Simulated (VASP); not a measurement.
# Ti (P6/mmm) in VASP: further runs, part 2 of 2

VASP 6.6.1.

### 3 Single point, PBEsol

This run uses another cell than the first one, of 18.00 Å³/atom.

INCAR

```
SYSTEM = Ti
ALGO = All ; EDIFF = 1E-6
ENCUT = 550 ; GGA = PS
GGA_COMPAT = .False. ; ISEARCH = 1
ISIF = 2 ; ISMEAR = 0
KPAR = 4 ; LASPH = .True.
LCHARG = .False. ; LREAL = .False.
LWAVE = .False. ; NBANDS = 25
NELM = 300 ; PREC = Accurate
SIGMA = 0.15
```

KPOINTS

```
k-points
0
Gamma
  12 12 14
  0 0 0
```

POSCAR

```
Ti
1.0
    4.4607000000      0.0000000000      0.0000000000
   -2.2303500000      3.8630795187      0.0000000000
    0.0000000000      0.0000000000      3.1341000000
Ti
3
Direct
    0.0000000000      0.0000000000      0.0000000000
    0.3333333333      0.6666666667      0.5000000000
    0.6666666667      0.3333333333      0.5000000000
```

Potentials or basis: VASP PAW PBE potentials, release 64 (Ti_sv).

On the command line:

```
cat potpaw_PBE.64/Ti_sv/POTCAR > POTCAR
mpirun -np 4 vasp_std > vasp.out
```

OUTCAR:

```text
SYSTEM = Ti
   EDIFF = 1E-6
   ENCUT = 550
   GGA = PS
   ISIF = 2
   ISMEAR = 0
   LASPH = .True.
   LREAL = .False.
   NELM = 300
   PREC = Accurate

 ion  position               nearest neighbor table
   1  0.000  0.000  0.000-
   2  0.333  0.667  0.500-   3 2.58   3 2.58   3 2.58
   3  0.667  0.333  0.500-   2 2.58   2 2.58   2 2.58

  LATTYP: Found a hexagonal cell.
 ALAT       =     4.4607000000
 C/A-ratio  =     0.7026027305

  Lattice vectors:

 A1 = (   4.4607000000,   0.0000000000,   0.0000000000)
 A2 = (  -2.2303500000,   3.8630795187,   0.0000000000)
 A3 = (   0.0000000000,   0.0000000000,   3.1341000000)

Analysis of symmetry for initial positions (statically):
=====================================================================
 Subroutine PRICEL returns:
 Original cell was already a primitive cell.

 Routine SETGRP: Setting up the symmetry group for a
 hexagonal supercell.

 Subroutine GETGRP returns: Found 24 space group operations
 (whereof 24 operations were pure point group operations)
 out of a pool of 24 trial point group operations.

The static configuration has the point symmetry D_6h.

Analysis of symmetry for dynamics (positions and initial velocities):
=====================================================================
 Subroutine PRICEL returns:
 Original cell was already a primitive cell.

 Routine SETGRP: Setting up the symmetry group for a
 hexagonal supercell.

 Subroutine GETGRP returns: Found 24 space group operations
 (whereof 24 operations were pure point group operations)
 out of a pool of 24 trial point group operations.

The dynamic configuration has the point symmetry D_6h.

 Subroutine INISYM returns: Found 24 space group operations
 (whereof 24 operations are pure point group operations),
 and found     1 'primitive' translations

----------------------------------------------------------------------------------------

                                     Primitive cell

  volume of cell :      54.0069

  direct lattice vectors                    reciprocal lattice vectors
     4.460700000  0.000000000  0.000000000     0.224180061  0.129430419  0.000000000
    -2.230350000  3.863079519  0.000000000     0.000000000  0.258860838  0.000000000
     0.000000000  0.000000000  3.134100000     0.000000000  0.000000000  0.319070866

  length of vectors
     4.460700000  4.460700000  3.134100000     0.258860838  0.258860838  0.319070866

  position of ions in fractional coordinates (direct lattice)
     0.000000000  0.000000000  0.000000000
     0.333333333  0.666666667  0.500000000
     0.666666667  0.333333333  0.500000000

  ion indices of the primitive-cell ions
   primitive index   ion index
                 1           1
                 2           2
                 3           3

----------------------------------------------------------------------------------------

 KPOINTS: k-points

Automatic generation of k-mesh.
 Grid dimensions read from file:
 generate k-points for:   12   12   14

 Generating k-lattice:

  Cartesian coordinates                     Fractional coordinates (reciprocal lattice)
     0.018681672  0.010785868  0.000000000     0.083333333  0.000000000  0.000000000
     0.000000000  0.021571736  0.000000000     0.000000000  0.083333333  0.000000000
     0.000000000  0.000000000  0.022790776     0.000000000  0.000000000  0.071428571

  Length of vectors
     0.021571736  0.021571736  0.022790776

  Shift w.r.t. Gamma in fractional coordinates (k-lattice)
     0.000000000  0.000000000  0.000000000

 Subroutine IBZKPT returns following result:
 ===========================================

 Found    152 irreducible k-points:

 Following reciprocal coordinates:
            Coordinates               Weight
  0.000000  0.000000  0.000000      1.000000
  0.083333  0.000000  0.000000      6.000000
  0.166667  0.000000  0.000000      6.000000
  0.250000  0.000000  0.000000      6.000000
  0.333333  0.000000  0.000000      6.000000
  0.416667  0.000000  0.000000      6.000000
[... 16 lines left out ...]
  0.250000  0.000000  0.071429     12.000000
  0.333333  0.000000  0.071429     12.000000
 [... further k-points ...]
   k-points           NKPTS =    152   k-points in BZ     NKDIM =    152   number of bands    NBANDS=     25
   number of dos      NEDOS =    301   number of ions     NIONS =      3
   total plane-waves  NPLWV =  31104
   dimension x,y,z NGX =    36 NGY =   36 NGZ =   24
   dimension x,y,z NGXF=    72 NGYF=   72 NGZF=   48
   ions per type =               3
   NGX,Y,Z   is equivalent  to a cutoff of  13.42, 13.42, 12.73 a.u.
   NGXF,Y,Z  is equivalent  to a cutoff of  26.83, 26.83, 25.46 a.u.
 SYSTEM =  Ti
   PREC   = accura    normal or accurate (medium, high low for compatibility)
   ISTART =      0    job   : 0-new  1-cont  2-samecut
   ICHARG =      2    charge: 1-file 2-atom 10-const
   ISPIN  =      1    spin polarized calculation?
   LNONCOLLINEAR =      F non collinear calculations
   LSORBIT =      F    spin-orbit coupling
   LASPH  =      T    aspherical Exc in radial PAW
   ENCUT  =  550.0 eV  40.42 Ry    6.36 a.u.   8.53  8.53  5.99*2*pi/ulx,y,z
   NELM   =    300;   NELMIN=  2; NELMDL= -5     # of ELM steps
   EDIFF  = 0.1E-05   stopping-criterion for ELM
   LREAL  =      F    real-space projection
[... 7 lines left out ...]
   TEBEG  =    0.0;   TEEND  =   0.0 temperature during run
   PSTRESS=    0.0 pullay stress
   NELECT =      36.0000    total number of electrons
   NUPDOWN=      -1.0000    fix difference up-down
   EMIN   =  10.00;   EMAX   =-10.00  energy-range for DOS
   EFERMI =   0.00;   METHOD = LEGACY
   ISMEAR =     0;   SIGMA  =   0.15  broadening in eV -4-tet -1-fermi 0-gaus
   EFERMI_NEDOS =   21; number of points for ismear=-14 and -15
   IALGO  =     58    algorithm
   IMIX   =      4    mixing-type and parameters
     AMIX     =   0.40;   BMIX     =  1.00
     AMIX_MAG =   1.60;   BMIX_MAG =  1.00
  volume/ion in A,a.u.               =      18.00       121.49
  Fermi-wavevector in a.u.,A,eV,Ry     =   1.430076  2.702452 27.825516  2.045118
  Thomas-Fermi vector in A             =   2.549961
   LORBIT       =      0    0 simple, 1 ext, 2 COOP (PROOUT), +10 PAW based schemes
   GGA     = PS    functional components
   LHFCALC =     F    Hartree Fock is set to
   AEXX    =    0.0000 exact exchange contribution
   IVDW    =     0    specifies the selected vdW correction
   LEPSILON=     F    determine dielectric tensor
   LRPA    =     F    only Hartree local field effects (RPA)
 non-spin polarized calculation
 Gauss-broadening in eV      SIGMA  =   0.15
  energy-cutoff  :      550.00
  volume of cell :       54.01
 maximum number of plane-waves:      1602
 NGX is ok and might be reduce to    36

 number of electron      36.0000007 magnetization

 Free energy of the ion-electron system (eV)
  ---------------------------------------------------
  ext. energy  EPLUGINS =         0.00000000
  ---------------------------------------------------
  free energy    TOTEN  =       -24.66218483 eV

  energy without entropy =      -24.62069053  energy(sigma->0) =      -24.64143768

 E-fermi :   7.7736     XC(G=0): -11.4447

 val. band max:        7.7677123019   @ k =   0.3333   0.2500   0.0714
 cond. band min:       7.7732125007   @ k =   0.4167   0.1667   0.5000
 fundamental gap:      0.0055001988
 Fermi energy:         7.7736000282

 k-point     1 :       0.0000    0.0000    0.0000
  band No.  band energies     occupation
      1     -49.0768      2.00000
      2     -48.7209      2.00000
      3     -48.4943      2.00000
      4     -25.4779      2.00000
      5     -25.4779      2.00000
      6     -25.3294      2.00000
[... 17 lines left out ...]
     24       9.0535      0.00000
     25       9.0727      0.00000

 k-point     2 :       0.0833    0.0000    0.0000
  band No.  band energies     occupation
      1     -49.0762      2.00000
      2     -48.7180      2.00000
      3     -48.4979      2.00000
      4     -25.4927      2.00000
      5     -25.4895      2.00000
      6     -25.3164      2.00000
[... 608 lines left out ...]
 k-point    24 :       0.3333    0.0000    0.0714
  band No.  band energies     occupation
      1     -49.0695      2.00000
      2     -48.6777      2.00000
      3     -48.5439      2.00000
      4     -25.5824      2.00000
      5     -25.4936      2.00000
      6     -25.2435      2.00000
[... 17 lines left out ...]
     24       9.8467      0.00000
     25      10.0457      0.00000

 [... further k-points ...]

------------------------ aborting loop because EDIFF is reached ----------------------------------------

  FORCE on cell =-STRESS in cart. coord.  units (eV):
  Direction    XX          YY          ZZ          XY          YZ          ZX
  --------------------------------------------------------------------------------------
  -------------------------------------------------------------------------------------
  Total       -1.0372128     -1.0372128     -6.7404786      0.0000000      0.0000000      0.0000000
  in kB      -30.7701011    -30.7701011   -199.9639931      0.0000000      0.0000000      0.0000000
  external PRESSURE =     -87.1680651 kB  Pullay stress =       0.0000000 kB

 VOLUME and BASIS-vectors are now :
 -----------------------------------------------------------------------------
  energy-cutoff  :      550.00
  volume of cell :       54.01
      direct lattice vectors                 reciprocal lattice vectors
     4.460700000  0.000000000  0.000000000     0.224180061  0.129430419  0.000000000
    -2.230350000  3.863079519  0.000000000     0.000000000  0.258860838  0.000000000
     0.000000000  0.000000000  3.134100000     0.000000000  0.000000000  0.319070866

 POSITION                                       TOTAL-FORCE (eV/Angst)
 -----------------------------------------------------------------------------------
      0.00000      0.00000      0.00000        -0.000000      0.000000     -0.000000
     -0.00000      2.57539      1.56705        -0.000000      0.000000      0.000000
      2.23035      1.28769      1.56705         0.000000      0.000000     -0.000000
 -----------------------------------------------------------------------------------
    total drift:                                0.000000      0.000000     -0.000000

  FREE ENERGIE OF THE ION-ELECTRON SYSTEM (eV)
  ---------------------------------------------------
  free  energy   TOTEN  =       -24.6621848347 eV

  energy  without entropy=      -24.6206899918  energy(sigma->0) =      -24.64143741
```

stdout:

```text
POSCAR found type information on POSCAR Ti
 POSCAR found :  1 types and       3 ions
 scaLAPACK will be used
 -----------------------------------------------------------------------------
|                                                                             |
[... 70 lines left out ...]
 gam= 0.615 trial= 0.477  step=  0.5842 mean=  0.4769
 gam= 1.235 g(H,U,f)=  0.256E-05 0.172E-05 0.136E-06 ort(H,U,f) = 0.846E-06-0.699E-06-0.653E-07
 gam= 1.235 trial= 0.488  step=  0.3559 mean=  0.4876
 gam= 0.541 g(H,U,f)=  0.195E-05 0.412E-06 0.279E-07 ort(H,U,f) = 0.450E-06-0.494E-06-0.321E-07
 gam= 0.541 trial= 0.474  step=  0.6856 mean=  0.4745
 final diagonalization occupied
```

It took 2.5 min on 4 MPI ranks of Intel Xeon Platinum 8375C at 2.90GHz (Ice Lake), shared host; peak memory 0.47 GiB.

What came out:

```yaml
Free_energy: -24.6622 eV
Pressure: -8.7 GPa
Band_gap_on_the_k_mesh: zero (bands 18 and 19 overlap by 0.58 eV)
```

Caveat: the stress differs along the axes, from -20 to -3 GPa; the PAW data sets were made with another functional, which shifts forces and pressure a little.

### 4 Single point, PBEsol

This run uses another cell than the first one, of 14.93 Å³/atom.

INCAR

```
PREC = Accurate
ENCUT = 550
EDIFF = 1E-6
ISMEAR = 0
SIGMA = 0.15
LREAL = False
LASPH = True
NELM = 300
ALGO = All
ISIF = 2
LWAVE = False
LCHARG = False
GGA = PS
NBANDS = 25
GGA_COMPAT = False
ISEARCH = 1
KPAR = 4
```

KPOINTS

```
Automatic mesh
0
Gamma
  12 12 14
```

POSCAR

```
Ti
1.0
    4.4066000000      0.0000000000      0.0000000000
   -2.2033000000      3.8162275443      0.0000000000
    0.0000000000      0.0000000000      2.6640000000
Ti
3
Direct
    0.0000000000      0.0000000000      0.0000000000
    0.3333333333      0.6666666667      0.5000000000
    0.6666666667      0.3333333333      0.5000000000
```

On the command line:

```
cat potpaw_PBE.64/Ti_sv/POTCAR > POTCAR
mpirun -np 4 vasp_std > vasp.out
```

Run time: 2.1 min. Hardware: 4 MPI ranks of AMD EPYC 7R43 (Zen 3), shared host; peak memory 0.39 GiB.

It converged, with:

| Quantity | Value |
| --- | --- |
| Free energy | -24.8762 eV |
| Pressure | 13.7 GPa |
| Band gap on the k mesh | zero (bands 18 and 19 overlap by 0.29 eV) |

Stress tensor (GPa, compression positive):
```
11.46  0.00  0.00
 0.00 11.46  0.00
 0.00  0.00 18.28
```

Levels at points of the mesh, in eV from the Fermi level:
```
           k point  band 14  band 15  band 16  band 17  band 18  band 19  band 20  band 21  band 22  band 23
(0.00, 0.00, 0.00)    -2.28    -0.72    -0.72    -0.63    -0.63    -0.11     0.63     1.47     1.47     2.28
(0.50, 0.00, 0.00)    -3.58    -2.96    -0.58    -0.53    -0.48    -0.03     0.51     1.39     1.53     2.42
(0.00, 0.00, 0.50)    -2.55    -2.02    -1.91    -1.91    -1.48     1.10     1.10     1.55     1.55     3.49
(0.50, 0.00, 0.50)    -2.29    -2.07    -1.42    -0.64    -0.59     0.33     1.01     1.32     1.48     2.63
```

Caveat: the stress differs along the axes, from 11 to 18 GPa; the PAW data sets were made with another functional, which shifts forces and pressure a little.

### 5 Summary

```csv
cell,gap on the mesh (eV),pressure (GPa)
"a = 4.569, b = 4.569, c = 2.798 Å, angles 90.0, 90.0, 120.0°, 3 atoms",none,-2.9
"a = 4.461, b = 4.461, c = 3.134 Å, angles 90.0, 90.0, 120.0°, 3 atoms",none,-8.7
"a = 4.407, b = 4.407, c = 2.664 Å, angles 90.0, 90.0, 120.0°, 3 atoms",none,13.7
```

Alike in all rows: task single point; level PBEsol; potentials or basis VASP PAW PBE potentials, release 64 (Ti_sv); no spin polarisation; k mesh 12 × 12 × 14; cutoff (eV) 550; smearing gaussian 0.15 eV.

Caveats: the PAW data sets were made with another functional, which shifts forces and pressure a little; the stress differs along the axes, from -20 to -3 GPa (at least some runs); the stress differs along the axes, from 11 to 18 GPa (at least some runs).

Total energies depend on the potentials used, so only differences within one code and one set of settings carry meaning.
